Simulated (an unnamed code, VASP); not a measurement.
# Two plane-wave programs on Fe

Contents of POSCAR:

```
Fe
1.0
    4.0335654494      0.0000000000      0.0000000000
   -2.0167827247      3.4931701470      0.0000000000
    0.0000000000      0.0000000000      2.2984825169
Fe
3
Direct
    0.0000000000      0.0000000000      0.0000000000
    0.3333333333      0.6666666667      0.5000000000
    0.6666666667      0.3333333333      0.5000000000
```

INCAR.step1

```
  PREC = Accurate
  ENCUT = 520
  ISMEAR = -1
  SIGMA = 0.05
  LREAL = F
  LASPH = T
  NELM = 150
  ISPIN = 2
  MAGMOM = 2.942 2.895 2.895
  LMAXMIX = 4
  NBANDS = 23
  GGA = PE
  ALGO = Normal
  EDIFF = 1E-4
  LWAVE = T
  LCHARG = F
```

The input INCAR.step2:

```
  PREC = Accurate
  ENCUT = 520
  EDIFF = 1E-7
  ISMEAR = -1
  SIGMA = 0.05
  LREAL = F
  LASPH = T
  NELM = 150
  ALGO = Normal
  ISIF = 2
  LWAVE = F
  LCHARG = T
  ISPIN = 2
  MAGMOM = 2.942 2.895 2.895
  LORBIT = 11
  LMAXMIX = 4
  METAGGA = R2SCAN
  LMIXTAU = T
  LELF = T
  LVHAR = T
  NBANDS = 23
  ISTART = 1
```

The input KPOINTS:

```
regular mesh
0
Gamma
  10 10 15
```

Input for the unnamed code:

```yaml
crystal:
  lattice:
    - [4.0335654494, 0.0, 0.0]
    - [-2.0167827247, 3.493170147, 0.0]
    - [0.0, 0.0, 2.2984825169]
  atoms:
    - { symbol: Fe, position: [0.0, 0.0, 0.0], spin: 2.942 }
    - { symbol: Fe, position: [0.3333333333, 0.6666666667, 0.5], spin: 2.895 }
    - { symbol: Fe, position: [0.6666666667, 0.3333333333, 0.5], spin: 2.895 }
hamiltonian:
  xc: r2scan
  pseudopotentials:
    kind: paw
    paw:
      Fe: "pseudopotentials/Fe.paw"
basis:
  ecutwfc: 500
  fft_grid_basis: typed
kpoints:
  mp_grid: { grid: [10, 10, 15], shift: [0, 0, 0] }
magnetization:
  spin_polarized: true
scf:
  occupations: { method: fermi_dirac, width: 0.05 }
  lower_state_search: "off"
output:
  stress: true
```

Alike in both runs: task single point; functional r2SCAN; k mesh 10 × 10 × 15; occupations fermi-dirac, width 0.05 eV; collinear spin.

```csv
,VASP,unnamed code
version,VASP 6.6.1,unnamed code
potentials or method,"VASP PAW PBE potentials, release 64 (Fe)","plane waves (500 eV) with PAW, scalar-relativistic"
plane-wave cutoff (eV),520,500
valence electrons in the cell,24,48
```

VASP gave:

| Property | Result |
| --- | --- |
| pressure (GPa) | 27.5 |
| traceless stress, the component that is largest in VASP (GPa) | 1.38 |
| net moment per atom (μB) | 2.68 |
| size of the moment on the site where the two differ most (μB) | 2.69 |

Problem. Which values does the unnamed code return?

Solution. Pressure (GPa): 27.6; traceless stress, the component that is largest in VASP (GPa): 1.51; net moment per atom (μB): 2.68; size of the moment on the site where the two differ most (μB): 2.74.

VASP's potentials were made for PBE, not for r2SCAN. Site moments also hang on the region over which each program counts them. VASP's potentials hold 24 valence electrons a cell and the unnamed code's 48, so a difference there can come from the potentials and not from the codes. The unnamed code's warnings: stability check not made.

Cost of the runs:

- unnamed code: 74 s of wall time on 1 thread of an Intel Xeon Platinum 8259CL (Skylake/Cascade Lake), started by `dft run input.yaml --threads 1 --pin off --max-ram 3584MiB --backend cpu --events-out ev --progress --plain --runs-dir out`.

Each run was timed once on a host shared with other jobs, which can slow it. A run may also have computed things that aren't shown. The unnamed code was a development build.
